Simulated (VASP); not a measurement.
# Si (P6_3/mmc) in VASP: notebook

Si is run at these levels: LDA; tasks: single point.

All numbers are computed with VASP 6.6.1; they aren't measurements. Logs are shortened: lines on timing, memory, paths and dates and some standing lists are left out, and cuts for length are marked.

**1. The cell of the first run**

It takes space group P6_3/mmc (No. 194, hexagonal). Conventional cell: a = 3.806 Å, b = 3.806 Å, c = 6.226 Å, α = 90.00°, β = 90.00°, γ = 120.00°. Si (site symmetry 3m) has 4 Si at 2.33 to 2.34 Å within 3.1 Å.

This isn't the form of Si at room conditions, which is diamond.

**2. Single point, LDA (strained cell)**

Input file INCAR:

```
SYSTEM = Si
ALGO = Normal
EDIFF = 1E-6
ENCUT = 500
GGA = CA
GGA_COMPAT = .False.
ISIF = 2
ISMEAR = 0
LASPH = .True.
LCHARG = .False.
LREAL = .False.
LWAVE = .False.
NBANDS = 16
NELM = 120
PREC = Accurate
SIGMA = 0.02
```

Input file KPOINTS:

```
k-points
0
Gamma
  9 9 6
  0 0 0
```

Input file POSCAR:

```
Si
1.0
    3.8062239091      0.0000000000      0.0000000000
   -1.9031119545      3.2962865978      0.0000000000
    0.0000000000      0.0000000000      6.2255229962
Si
4
Direct
    0.3333333333      0.6666666667     -0.0007219000
    0.6666666667      0.3333333333      0.4992781000
    0.3333333333      0.6666666667      0.3747219000
    0.6666666667      0.3333333333      0.8747219000
```

Potentials or basis: VASP PAW LDA potentials, release 64 (Si).

Run with:

```bash
$ cat potpaw_LDA.64/Si/POTCAR > POTCAR
$ mpirun -np 1 vasp_std > vasp.out
```

OUTCAR:

```text
SYSTEM = Si
   EDIFF = 1E-6
   ENCUT = 500
   GGA = CA
   ISIF = 2
   ISMEAR = 0
   LASPH = .True.
   LREAL = .False.
   NELM = 120
   PREC = Accurate

 ion  position               nearest neighbor table
   1  0.333  0.667  0.999-   4 2.33   4 2.33   4 2.33   3 2.34
   2  0.667  0.333  0.499-   3 2.33   3 2.33   3 2.33   4 2.34
   3  0.333  0.667  0.375-   2 2.33   2 2.33   2 2.33   1 2.34
   4  0.667  0.333  0.875-   1 2.33   1 2.33   1 2.33   2 2.34

  LATTYP: Found a hexagonal cell.
 ALAT       =     3.8062239091
 C/A-ratio  =     1.6356165966

  Lattice vectors:

 A1 = (   3.8062239091,   0.0000000000,   0.0000000000)
 A2 = (  -1.9031119545,   3.2962865978,   0.0000000000)
 A3 = (   0.0000000000,   0.0000000000,   6.2255229962)

Analysis of symmetry for initial positions (statically):
=====================================================================
 Subroutine PRICEL returns:
 Original cell was already a primitive cell.

 Routine SETGRP: Setting up the symmetry group for a
 hexagonal supercell.

 Subroutine GETGRP returns: Found 24 space group operations
 (whereof  6 operations were pure point group operations)
 out of a pool of 24 trial point group operations.

The static configuration has the point symmetry C_3v.
 The point group associated with its full space group is D_6h.

Analysis of symmetry for dynamics (positions and initial velocities):
=====================================================================
 Subroutine PRICEL returns:
 Original cell was already a primitive cell.

 Routine SETGRP: Setting up the symmetry group for a
 hexagonal supercell.

 Subroutine GETGRP returns: Found 24 space group operations
 (whereof  6 operations were pure point group operations)
 out of a pool of 24 trial point group operations.

The dynamic configuration has the point symmetry C_3v.
 The point group associated with its full space group is D_6h.

 Subroutine INISYM returns: Found 24 space group operations
 (whereof  6 operations are pure point group operations),
 and found     1 'primitive' translations

----------------------------------------------------------------------------------------

                                     Primitive cell

  volume of cell :      78.1079

  direct lattice vectors                    reciprocal lattice vectors
     3.806223909  0.000000000  0.000000000     0.262727581  0.151685840  0.000000000
    -1.903111954  3.296286598  0.000000000     0.000000000  0.303371679  0.000000000
     0.000000000  0.000000000  6.225522996     0.000000000  0.000000000  0.160629075

  length of vectors
     3.806223909  3.806223909  6.225522996     0.303371679  0.303371679  0.160629075

  position of ions in fractional coordinates (direct lattice)
     0.333333333  0.666666667  0.999278100
     0.666666667  0.333333333  0.499278100
     0.333333333  0.666666667  0.374721900
     0.666666667  0.333333333  0.874721900

  ion indices of the primitive-cell ions
   primitive index   ion index
                 1           1
                 2           2
                 3           3
                 4           4

----------------------------------------------------------------------------------------

 KPOINTS: k-points

Automatic generation of k-mesh.
 Grid dimensions read from file:
 generate k-points for:    9    9    6

 Generating k-lattice:

  Cartesian coordinates                     Fractional coordinates (reciprocal lattice)
     0.029191953  0.016853982  0.000000000     0.111111111  0.000000000  0.000000000
     0.000000000  0.033707964  0.000000000     0.000000000  0.111111111  0.000000000
     0.000000000  0.000000000  0.026771512     0.000000000  0.000000000  0.166666667

  Length of vectors
     0.033707964  0.033707964  0.026771512

  Shift w.r.t. Gamma in fractional coordinates (k-lattice)
     0.000000000  0.000000000  0.000000000

 Subroutine IBZKPT returns following result:
 ===========================================

 Found     48 irreducible k-points:

 Following reciprocal coordinates:
            Coordinates               Weight
  0.000000  0.000000  0.000000      1.000000
  0.111111  0.000000  0.000000      6.000000
  0.222222 -0.000000  0.000000      6.000000
  0.333333  0.000000  0.000000      6.000000
  0.444444 -0.000000  0.000000      6.000000
  0.111111  0.111111  0.000000      6.000000
[... 16 lines left out ...]
  0.333333  0.222222  0.166667     24.000000
  0.333333  0.333333  0.166667      4.000000
 [... further k-points ...]
   k-points           NKPTS =     48   k-points in BZ     NKDIM =     48   number of bands    NBANDS=     16
   number of dos      NEDOS =    301   number of ions     NIONS =      4
   total plane-waves  NPLWV =  37632
   dimension x,y,z NGX =    28 NGY =   28 NGZ =   48
   dimension x,y,z NGXF=    56 NGYF=   56 NGZF=   96
   ions per type =               4
   NGX,Y,Z   is equivalent  to a cutoff of  12.23, 12.23, 12.82 a.u.
   NGXF,Y,Z  is equivalent  to a cutoff of  24.46, 24.46, 25.64 a.u.
 SYSTEM =  Si
   PREC   = accura    normal or accurate (medium, high low for compatibility)
   ISTART =      0    job   : 0-new  1-cont  2-samecut
   ICHARG =      2    charge: 1-file 2-atom 10-const
   ISPIN  =      1    spin polarized calculation?
   LNONCOLLINEAR =      F non collinear calculations
   LSORBIT =      F    spin-orbit coupling
   LASPH  =      T    aspherical Exc in radial PAW
   ENCUT  =  500.0 eV  36.75 Ry    6.06 a.u.   6.94  6.94 11.35*2*pi/ulx,y,z
   NELM   =    120;   NELMIN=  2; NELMDL= -5     # of ELM steps
   EDIFF  = 0.1E-05   stopping-criterion for ELM
   LREAL  =      F    real-space projection
   EDIFFG = 0.1E-04   stopping-criterion for IOM
   NSW    =      0    number of steps for IOM
   IBRION =     -1    ionic relax: 0-MD 1-quasi-New 2-CG
   NFREE  =      0    steps in history (QN), initial steepest desc. (CG)
   ISIF   =      2    stress and relaxation
   ISYM   =      2    0-nonsym 1-usesym 2-fastsym
   POTIM  = 0.5000    time-step for ionic-motion
   TEBEG  =    0.0;   TEEND  =   0.0 temperature during run
   PSTRESS=    0.0 pullay stress
   NELECT =      16.0000    total number of electrons
   NUPDOWN=      -1.0000    fix difference up-down
   EMIN   =  10.00;   EMAX   =-10.00  energy-range for DOS
   EFERMI =   0.00;   METHOD = LEGACY
   ISMEAR =     0;   SIGMA  =   0.02  broadening in eV -4-tet -1-fermi 0-gaus
   EFERMI_NEDOS =   21; number of points for ismear=-14 and -15
   IALGO  =     38    algorithm
   IMIX   =      4    mixing-type and parameters
     AMIX     =   0.40;   BMIX     =  1.00
     AMIX_MAG =   1.60;   BMIX_MAG =  1.00
  volume/ion in A,a.u.               =      19.53       131.77
  Fermi-wavevector in a.u.,A,eV,Ry     =   0.965050  1.823680 12.671396  0.931321
  Thomas-Fermi vector in A             =   2.094734
   LORBIT       =      0    0 simple, 1 ext, 2 COOP (PROOUT), +10 PAW based schemes
   GGA     = CA    functional components
   LHFCALC =     F    Hartree Fock is set to
   AEXX    =    0.0000 exact exchange contribution
   IVDW    =     0    specifies the selected vdW correction
   LEPSILON=     F    determine dielectric tensor
   LRPA    =     F    only Hartree local field effects (RPA)
 non-spin polarized calculation
 Gauss-broadening in eV      SIGMA  =   0.02
  energy-cutoff  :      500.00
  volume of cell :       78.11
 maximum number of plane-waves:      2000
 NGX is ok and might be reduce to    28

 number of electron      15.9999998 magnetization

 Free energy of the ion-electron system (eV)
  ---------------------------------------------------
  ext. energy  EPLUGINS =         0.00000000
  ---------------------------------------------------
  free energy    TOTEN  =       -23.79273704 eV

  energy without entropy =      -23.79273704  energy(sigma->0) =      -23.79273704

 E-fermi :   6.3507     XC(G=0):  -9.6949

 val. band max:        6.2714319689   @ k =   0.0000   0.0000   0.0000
 cond. band min:       6.5283127443   @ k =   0.4444  -0.0000   0.0000
 fundamental gap:      0.2568807754
 Fermi energy:         6.3506931647

 k-point     1 :       0.0000    0.0000    0.0000
  band No.  band energies     occupation
      1      -6.1180      2.00000
      2      -3.6967      2.00000
      3      -1.0787      2.00000
      4       4.6682      2.00000
      5       4.6682      2.00000
      6       5.9927      2.00000
[... 8 lines left out ...]
     15      10.4452      0.00000
     16      12.1311      0.00000

 k-point     2 :       0.1111    0.0000    0.0000
  band No.  band energies     occupation
      1      -5.9719      2.00000
      2      -3.5482      2.00000
      3      -0.9983      2.00000
      4       3.5631      2.00000
      5       4.3772      2.00000
      6       5.2763      2.00000
[... 8 lines left out ...]
     15      11.1317      0.00000
     16      11.3239      0.00000

 k-point     3 :       0.2222   -0.0000    0.0000
  band No.  band energies     occupation
      1      -5.5408      2.00000
      2      -3.1084      2.00000
      3      -0.8596      2.00000
      4       1.9956      2.00000
      5       3.5473      2.00000
      6       3.8330      2.00000
[... 8 lines left out ...]
     15      12.0078      0.00000
     16      12.3385      0.00000

 k-point     4 :       0.3333    0.0000    0.0000
  band No.  band energies     occupation
      1      -4.8561      2.00000
      2      -2.4042      2.00000
      3      -1.1823      2.00000
      4       1.1968      2.00000
      5       1.8648      2.00000
      6       3.3781      2.00000
[... 8 lines left out ...]
     15      13.1956      0.00000
     16      13.2858      0.00000

 k-point     5 :       0.4444   -0.0000    0.0000
  band No.  band energies     occupation
      1      -4.0700      2.00000
      2      -2.0907      2.00000
      3      -1.5778      2.00000
      4       0.5278      2.00000
      5       1.3892      2.00000
      6       3.1330      2.00000
[... 8 lines left out ...]
     15      12.7710      0.00000
     16      14.2619      0.00000

 k-point     6 :       0.1111    0.1111    0.0000
  band No.  band energies     occupation
      1      -5.6830      2.00000
      2      -3.2537      2.00000
      3      -0.8820      2.00000
      4       2.4872      2.00000
      5       3.6954      2.00000
      6       4.1084      2.00000
[... 8 lines left out ...]
     15      10.8148      0.00000
     16      11.6702      0.00000
[... 267 lines left out ...]
 k-point    21 :       0.4444    0.1111    0.1667
  band No.  band energies     occupation
      1      -3.6880      2.00000
      2      -2.3609      2.00000
      3      -1.4023      2.00000
      4      -0.0242      2.00000
      5       1.8414      2.00000
      6       2.6713      2.00000
[... 8 lines left out ...]
     15      14.3344      0.00000
     16      14.6270      0.00000

 k-point    22 :       0.2222    0.2222    0.1667
  band No.  band energies     occupation
      1      -4.3636      2.00000
      2      -2.4443      2.00000
      3      -1.0553      2.00000
      4       1.1753      2.00000
      5       1.8572      2.00000
      6       1.9640      2.00000
[... 8 lines left out ...]
     15      11.8632      0.00000
     16      12.6902      0.00000

 k-point    23 :       0.3333    0.2222    0.1667
  band No.  band energies     occupation
      1      -3.5727      2.00000
      2      -2.2723      2.00000
      3      -1.2650      2.00000
      4       0.1312      2.00000
      5       1.3752      2.00000
      6       2.4013      2.00000
[... 8 lines left out ...]
     15      12.9567      0.00000
     16      13.7423      0.00000

 k-point    24 :       0.3333    0.3333    0.1667
  band No.  band energies     occupation
      1      -2.8377      2.00000
      2      -2.8377      2.00000
      3      -0.5769      2.00000
      4      -0.5769      2.00000
      5       0.9758      2.00000
      6       2.6365      2.00000
[... 8 lines left out ...]
     15      13.2712      0.00000
     16      13.5422      0.00000

 [... further k-points ...]

------------------------ aborting loop because EDIFF is reached ----------------------------------------

  FORCE on cell =-STRESS in cart. coord.  units (eV):
  Direction    XX          YY          ZZ          XY          YZ          ZX
  --------------------------------------------------------------------------------------
  -------------------------------------------------------------------------------------
  Total        0.0998510      0.0998510      1.0752280      0.0000000     -0.0000000      0.0000000
  in kB        2.0481795      2.0481795     22.0554533      0.0000000     -0.0000000      0.0000000
  external PRESSURE =       8.7172708 kB  Pullay stress =       0.0000000 kB

 VOLUME and BASIS-vectors are now :
 -----------------------------------------------------------------------------
  energy-cutoff  :      500.00
  volume of cell :       78.11
      direct lattice vectors                 reciprocal lattice vectors
     3.806223909  0.000000000  0.000000000     0.262727581  0.151685840  0.000000000
    -1.903111954  3.296286598  0.000000000     0.000000000  0.303371679  0.000000000
     0.000000000  0.000000000  6.225522996     0.000000000  0.000000000  0.160629075

 POSITION                                       TOTAL-FORCE (eV/Angst)
 -----------------------------------------------------------------------------------
     -0.00000      2.19752      6.22103         0.000000     -0.000000      0.000071
      1.90311      1.09876      3.10827        -0.000000      0.000000      0.000071
     -0.00000      2.19752      2.33284         0.000000     -0.000000     -0.000071
      1.90311      1.09876      5.44560        -0.000000      0.000000     -0.000071
 -----------------------------------------------------------------------------------
    total drift:                               -0.000000      0.000000     -0.000000

  FREE ENERGIE OF THE ION-ELECTRON SYSTEM (eV)
  ---------------------------------------------------
  free  energy   TOTEN  =       -23.7927370355 eV

  energy  without entropy=      -23.7927370355  energy(sigma->0) =      -23.79273704
```

It took 38 s on 1 thread of Intel Xeon (Emerald Rapids), shared host; peak memory 0.17 GiB.

Results:

```
Free energy            : -23.7927 eV
Pressure               : 0.9 GPa
Band gap on the k mesh : 0.26 eV (least direct gap 0.90 eV)
```

Caveat: the cell differs from its parent crystal (strained cell). A k mesh can miss the band edges.

**3. Single point, LDA (strained cell)**

Input file INCAR:

```
ALGO = Normal
EDIFF = 1E-6
ENCUT = 500
GGA_COMPAT = F
ISIF = 2
ISMEAR = 0
LASPH = T
LCHARG = F
LREAL = F
LWAVE = F
NBANDS = 16
NELM = 120
PREC = Accurate
SIGMA = 0.02
```

Input file KPOINTS:

```
k-points
0
Gamma
  9 9 6
```

Input file POSCAR:

```
Si
1.0
    3.8084220678      0.0000000000      0.0000000000
   -1.9042110339      3.2981902590      0.0000000000
    0.0000000000      0.0000000000      6.2255229962
Si
4
Direct
    0.3333333333      0.6666666667     -0.0007520153
    0.6666666667      0.3333333333      0.4992479847
    0.3333333333      0.6666666667      0.3747520153
    0.6666666667      0.3333333333      0.8747520153
```

Potentials or basis: VASP PAW LDA potentials, release 64 (Si).

Run with:

```bash
$ cat potpaw_LDA.64/Si/POTCAR > POTCAR
$ mpirun -np 1 vasp_std > vasp.out
```

It took 37 s on 1 thread of Intel Xeon (Emerald Rapids), shared host; peak memory 0.17 GiB.

Results (log left out):

- Free energy: -23.7928 eV
- Pressure: 0.8 GPa
- Band gap on the k mesh: 0.26 eV (least direct gap 0.89 eV)

Stress tensor (GPa, compression positive):
```
0.06 0.00 0.00
0.00 0.06 0.00
0.00 0.00 2.16
```

Levels at points of the mesh, in eV from the valence-band top:
| k point | band 6 | band 7 | band 8 | band 9 | band 10 | band 11 |
| --- | --- | --- | --- | --- | --- | --- |
| (0.00, 0.00, 0.00) | -0.27 | 0.00 | 0.00 | 0.89 | 1.91 | 1.91 |
| (0.00, 0.00, 0.50) | -0.98 | -0.98 | -0.98 | 1.71 | 1.71 | 2.92 |

Caveat: the cell differs from its parent crystal (strained cell).
